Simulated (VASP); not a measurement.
# Se (P3_121) in VASP: settings compared

Aim: see how the results for Se move with the level of theory and the settings. Levels: PBE+D4, LDA. Tasks: relaxation of cell and atoms, single point.

All numbers are computed with VASP 6.6.1; they aren't measurements. Logs are shortened: lines on timing, memory, paths and dates and some standing lists are left out, and cuts for length are marked.

### 1 The cell of the first run

The structure is trigonal, space group P3_121 (No. 152). The conventional cell has a = 4.366 Å, b = 4.366 Å, c = 4.954 Å, α = 90.00°, β = 90.00°, γ = 120.00°. Within 3.1 Å of Se (site symmetry 2) lie 2 Se at 2.37 Å.

### 2 Relaxation of cell and atoms, PBE+D4

Input file INCAR:

```
PREC = Accurate
ENCUT = 500
EDIFF = 1E-7
ISMEAR = -1
SIGMA = 0.02
LREAL = False
LASPH = True
NELM = 120
ALGO = Normal
ISIF = 3
LWAVE = False
LCHARG = False
GGA = PE
IVDW = 13
IBRION = 2
NSW = 80
EDIFFG = -0.01
GGA_COMPAT = False
NELMIN = 4
```

Input file KPOINTS:

```
Automatic mesh
0
Gamma
  6 6 4
```

Input file POSCAR:

```
Se
1.0
    4.3662000000      0.0000000000      0.0000000000
   -2.1831000000      3.7812401180      0.0000000000
    0.0000000000      0.0000000000      4.9536000000
Se
3
Direct
    0.2254000000      0.0000000000      0.3333333333
    0.0000000000      0.2254000000      0.6666666667
    0.7746000000      0.7746000000      0.0000000000
```

Potentials or basis: VASP PAW PBE potentials, release 64 (Se).

Started as:

```bash
$ cat potpaw_PBE.64/Se/POTCAR > POTCAR
$ mpirun -np 1 vasp_std > vasp.out
```

OUTCAR:

```text
PREC = Accurate
   ENCUT = 500
   EDIFF = 1E-7
   ISMEAR = -1
   LREAL = False
   LASPH = True
   NELM = 120
   ISIF = 3
   GGA = PE
   IVDW = 13
   IBRION = 2
   NSW = 80
   EDIFFG = -0.01
   NELMIN = 4

 ion  position               nearest neighbor table
   1  0.225  0.000  0.333-   3 2.37   2 2.37
   2  0.000  0.225  0.667-   3 2.37   1 2.37
   3  0.775  0.775  0.000-   2 2.37   1 2.37

  LATTYP: Found a hexagonal cell.
 ALAT       =     4.3662000000
 C/A-ratio  =     1.1345334616

  Lattice vectors:

 A1 = (   4.3662000000,   0.0000000000,   0.0000000000)
 A2 = (  -2.1831000000,   3.7812401180,   0.0000000000)
 A3 = (   0.0000000000,   0.0000000000,   4.9536000000)

Analysis of symmetry for initial positions (statically):
=====================================================================
 Subroutine PRICEL returns:
 Original cell was already a primitive cell.

 Routine SETGRP: Setting up the symmetry group for a
 hexagonal supercell.

 Subroutine GETGRP returns: Found  6 space group operations
 (whereof  2 operations were pure point group operations)
 out of a pool of 24 trial point group operations.

The static configuration has the point symmetry C_2 .
 The point group associated with its full space group is D_3 .

Analysis of symmetry for dynamics (positions and initial velocities):
=====================================================================
 Subroutine PRICEL returns:
 Original cell was already a primitive cell.

 Routine SETGRP: Setting up the symmetry group for a
 hexagonal supercell.

 Subroutine GETGRP returns: Found  6 space group operations
 (whereof  2 operations were pure point group operations)
 out of a pool of 24 trial point group operations.

The dynamic configuration has the point symmetry C_2 .
 The point group associated with its full space group is D_3 .

 Subroutine INISYM returns: Found  6 space group operations
 (whereof  2 operations are pure point group operations),
 and found     1 'primitive' translations

----------------------------------------------------------------------------------------

                                     Primitive cell

  volume of cell :      81.7822

  direct lattice vectors                    reciprocal lattice vectors
     4.366200000  0.000000000  0.000000000     0.229032110  0.132231751  0.000000000
    -2.183100000  3.781240118  0.000000000     0.000000000  0.264463501  0.000000000
     0.000000000  0.000000000  4.953600000     0.000000000  0.000000000  0.201873385

  length of vectors
     4.366200000  4.366200000  4.953600000     0.264463501  0.264463501  0.201873385

  position of ions in fractional coordinates (direct lattice)
     0.225400000  0.000000000  0.333333333
     0.000000000  0.225400000  0.666666667
[... 76 lines left out ...]
   ENCUT  =  500.0 eV  36.75 Ry    6.06 a.u.   7.96  7.96  9.03*2*pi/ulx,y,z
   NELM   =    120;   NELMIN=  4; NELMDL= -5     # of ELM steps
   EDIFF  = 0.1E-06   stopping-criterion for ELM
   LREAL  =      F    real-space projection
   EDIFFG = -.1E-01   stopping-criterion for IOM
   NSW    =     80    number of steps for IOM
   IBRION =      2    ionic relax: 0-MD 1-quasi-New 2-CG
   NFREE  =      1    steps in history (QN), initial steepest desc. (CG)
   ISIF   =      3    stress and relaxation
   ISYM   =      2    0-nonsym 1-usesym 2-fastsym
   POTIM  = 0.5000    time-step for ionic-motion
   TEBEG  =    0.0;   TEEND  =   0.0 temperature during run
   PSTRESS=    0.0 pullay stress
   NELECT =      18.0000    total number of electrons
   NUPDOWN=      -1.0000    fix difference up-down
   EMIN   =  10.00;   EMAX   =-10.00  energy-range for DOS
   EFERMI =   0.00;   METHOD = LEGACY
   ISMEAR =    -1;   SIGMA  =   0.02  broadening in eV -4-tet -1-fermi 0-gaus
   EFERMI_NEDOS =   21; number of points for ismear=-14 and -15
   IALGO  =     38    algorithm
   IMIX   =      4    mixing-type and parameters
     AMIX     =   0.40;   BMIX     =  1.00
     AMIX_MAG =   1.60;   BMIX_MAG =  1.00
  volume/ion in A,a.u.               =      27.26       183.96
  Fermi-wavevector in a.u.,A,eV,Ry     =   0.988430  1.867862 13.292817  0.976995
  Thomas-Fermi vector in A             =   2.119956
   LORBIT       =      0    0 simple, 1 ext, 2 COOP (PROOUT), +10 PAW based schemes
   GGA     = PE    functional components
   LHFCALC =     F    Hartree Fock is set to
   AEXX    =    0.0000 exact exchange contribution
   IVDW    =    13    specifies the selected vdW correction
   LEPSILON=     F    determine dielectric tensor
   LRPA    =     F    only Hartree local field effects (RPA)
 conjugate gradient relaxation of ions
 non-spin polarized calculation
  energy-cutoff  :      500.00
  volume of cell :       81.78
 maximum number of plane-waves:      2100
   NGX = 15   NGY = 15   NGZ = 19

--------------------------------------- Ionic step        1  -------------------------------------------

 number of electron      18.0000004 magnetization

 Free energy of the ion-electron system (eV)
  ---------------------------------------------------
  ext. energy  EPLUGINS =         0.00000000
  ---------------------------------------------------
  free energy    TOTEN  =       -10.46818496 eV

  energy without entropy =      -10.46818496  energy(sigma->0) =      -10.46818496

------------------------ aborting loop because EDIFF is reached ----------------------------------------

  DFT-D4 for vdW energy calculation

  Edisp (eV):   -1.04962
[... 108 lines left out ...]
  FREE ENERGIE OF THE ION-ELECTRON SYSTEM (eV)
  ---------------------------------------------------
  free  energy   TOTEN  =       -11.5338179056 eV

  energy  without entropy=      -11.5338179056  energy(sigma->0) =      -11.53381791

[... ionic steps 4 to 10 ...]

--------------------------------------- Ionic step       11  -------------------------------------------

 number of electron      18.0000000 magnetization

------------------------ aborting loop because EDIFF is reached ----------------------------------------
[... 77 lines left out ...]
--------------------------------------- Ionic step       13  -------------------------------------------

 number of electron      18.0000000 magnetization

 Free energy of the ion-electron system (eV)
  ---------------------------------------------------
  ext. energy  EPLUGINS =         0.00000000
  ---------------------------------------------------
  free energy    TOTEN  =       -10.41874754 eV

  energy without entropy =      -10.41874747  energy(sigma->0) =      -10.41874750

 E-fermi :   3.9586     XC(G=0):  -9.4435

 val. band max:        3.6972066964   @ k =   0.3333   0.3333   0.5000
 cond. band min:       4.2056520412   @ k =   0.3333   0.3333   0.5000
 fundamental gap:      0.5084453448
 Fermi energy:         3.9585587639

 k-point     1 :       0.0000    0.0000    0.0000
  band No.  band energies     occupation
      1     -12.2535      2.00000
      2      -8.2160      2.00000
      3      -8.2160      2.00000
      4       0.0736      2.00000
      5       0.2739      2.00000
      6       0.2739      2.00000
      7       1.8411      2.00000
      8       1.8411      2.00000
      9       3.1706      2.00000
     10       5.1629      0.00000
     11       5.1629      0.00000
     12       5.7639      0.00000
     13      10.1128      0.00000
[... 400 lines left out ...]
  FREE ENERGIE OF THE ION-ELECTRON SYSTEM (eV)
  ---------------------------------------------------
  free  energy   TOTEN  =       -11.5994920566 eV

  energy  without entropy=      -11.5994919907  energy(sigma->0) =      -11.59949202

 reached required accuracy - stopping structural energy minimisation
```

OSZICAR:

```text
N       E                     dE             d eps       ncg     rms          rms(c)
DAV:   1     0.886836553060E+02    0.88684E+02   -0.72115E+03   624   0.112E+03
DAV:   2    -0.458150908306E+01   -0.93265E+02   -0.89064E+02   890   0.176E+02
DAV:   3    -0.104947798786E+02   -0.59133E+01   -0.58859E+01   724   0.522E+01
[... 121 lines left out ...]
DAV:   3    -0.104187475596E+02    0.12026E-03   -0.32666E-04   649   0.104E-01    0.155E-02
DAV:   4    -0.104187468415E+02    0.71812E-06   -0.11069E-05   729   0.226E-02    0.917E-03
DAV:   5    -0.104187473278E+02   -0.48627E-06   -0.11849E-06   669   0.796E-03    0.246E-03
DAV:   6    -0.104187474907E+02   -0.16296E-06   -0.11604E-07   357   0.251E-03    0.502E-04
DAV:   7    -0.104187475379E+02   -0.47124E-07   -0.16024E-08   312   0.977E-04
  13 F= -.11599492E+02 E0= -.11599492E+02  d E =-.133435E-03
```

It took 2.9 min on 1 thread of Intel Xeon 8481C, shared host; peak memory 0.2 GiB.

What came out:

```yaml
Free_energy: -11.5995 eV
Relaxed_volume: 24.45 Å³/atom
Relaxed_cell: a = 4.061 Å, b = 4.061 Å, c = 5.134 Å, α = 90.00°, β = 90.00°, γ = 120.00°
Space_group_after_relaxing_to_0.1_Å: P3_121 (No. 152)
Energy_gained_by_relaxing: 27.2 meV/atom
Ionic_steps: 13
Pressure_after_relaxing: 0.0 GPa
Band_gap_on_the_k_mesh: 0.51 eV
Dispersion_energy_per_atom: -0.394 eV
```

Step by step:
| step | energy change (eV) | largest force (eV/Å) | pressure (GPa) | volume (Å³) |
| --- | --- | --- | --- | --- |
| 1 | 0.0000 | 0.4529 | 0.75 | 81.78 |
| 2 | -0.0130 | 0.0738 | -1.79 | 83.29 |
| 3 | -0.0160 | 0.0761 | -1.06 | 82.82 |
| 4 | -0.0319 | 0.0779 | -0.92 | 81.31 |
| 5 | -0.0679 | 0.1033 | -0.18 | 76.83 |
| 6 | -0.0416 | 0.1974 | 3.33 | 68.13 |
| 7 | -0.0765 | 0.1628 | 0.72 | 74.08 |
| 8 | -0.0769 | 0.1699 | 1.01 | 73.20 |
| 9 | -0.0812 | 0.0293 | -0.09 | 72.94 |
| 10 | -0.0816 | 0.0101 | 0.13 | 72.99 |
| 11 | -0.0816 | 0.0071 | 0.12 | 72.99 |
| 12 | -0.0817 | 0.0036 | 0.06 | 73.15 |
| 13 | -0.0817 | 0.0005 | -0.02 | 73.34 |

Final structure:
```xyz
3
Lattice="4.0615 0.0000 0.0000 -2.0307 3.5173 0.0000 0.0000 0.0000 5.1341" Properties=species:S:1:pos:R:3 pbc="T T T"
Se    1.0070    0.0000    1.7114
Se   -0.5035    0.8721    3.4228
Se    1.5272    2.6452    0.0000
```

Levels at points of the mesh, in eV from the valence-band top:
```csv
k point,band 7,band 8,band 9,band 10,band 11,band 12
"(0.00, 0.00, 0.00)",-1.86,-1.86,-0.53,1.47,1.47,2.07
"(0.50, 0.00, 0.00)",-3.54,-1.45,-0.96,1.47,1.72,4.26
"(0.00, 0.00, 0.50)",-1.37,-1.33,-1.33,0.94,0.96,0.96
"(0.50, 0.00, 0.50)",-2.40,-1.92,-0.07,1.32,2.51,2.97
```

A k mesh can miss the band edges. Expect the measured gap to be larger: semilocal functionals such as PBE lack the derivative discontinuity.

(Part 1 of 2 ends here.)
